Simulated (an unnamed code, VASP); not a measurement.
# One calculation of InAs, two programs

```
CELL_PARAMETERS angstrom
0.00000 3.01323 3.01323
3.01323 0.00000 3.01323
3.01323 3.01323 0.00000
ATOMIC_POSITIONS crystal
In 0.25000 0.25000 0.25000
As 0.00000 0.00000 0.00000
```

Alike in both runs: functional LDA; k mesh 12 × 12 × 12; occupations fermi-dirac, width 0.15 eV; no spin polarisation.

The unnamed code relaxed the structure, and its values are those at the end. VASP's run is a single point on that final structure, the one shown.

|  | VASP | unnamed code |
| --- | --- | --- |
| version | VASP 6.6.1 | unnamed code |
| potentials or method | VASP PAW LDA potentials, release 64 (In_d, As) | scalar-relativistic, plane waves, PAW |
| plane-wave cutoff (eV) | 520 | 420 |
| valence electrons in the cell | 18 | 28 |

The unnamed code gave:

```
gap on the k mesh at the Fermi level (eV) : none
pressure (GPa)                            : 0.0
```

Question: What did VASP give for the same quantities?

Answer: gap on the k mesh at the Fermi level (eV): none; pressure (GPa): 0.1.

The unnamed code warns that its potentials were made for another functional, while VASP's fit it. LDA's correlation is that of Perdew and Zunger in VASP and of Perdew and Wang (1992) in the unnamed code. A gap of «none» marks a metal or a gap that the smearing closes. VASP's potentials hold 18 valence electrons a cell and the unnamed code's 28, so a difference there can come from the potentials and not from the codes.

Run times:

- unnamed code: 5.1 s of wall time on 4 threads of an Arm Neoverse V2, started by `dft run input.yaml --threads 4 --pin off --max-ram 10240MiB --backend cpu --events-out ev --progress --plain --runs-dir out`.

Each time is that of a single run on a shared host, so it is rough. The unnamed code's time covers its whole relaxation, of 3 steps. The unnamed code was a development build.
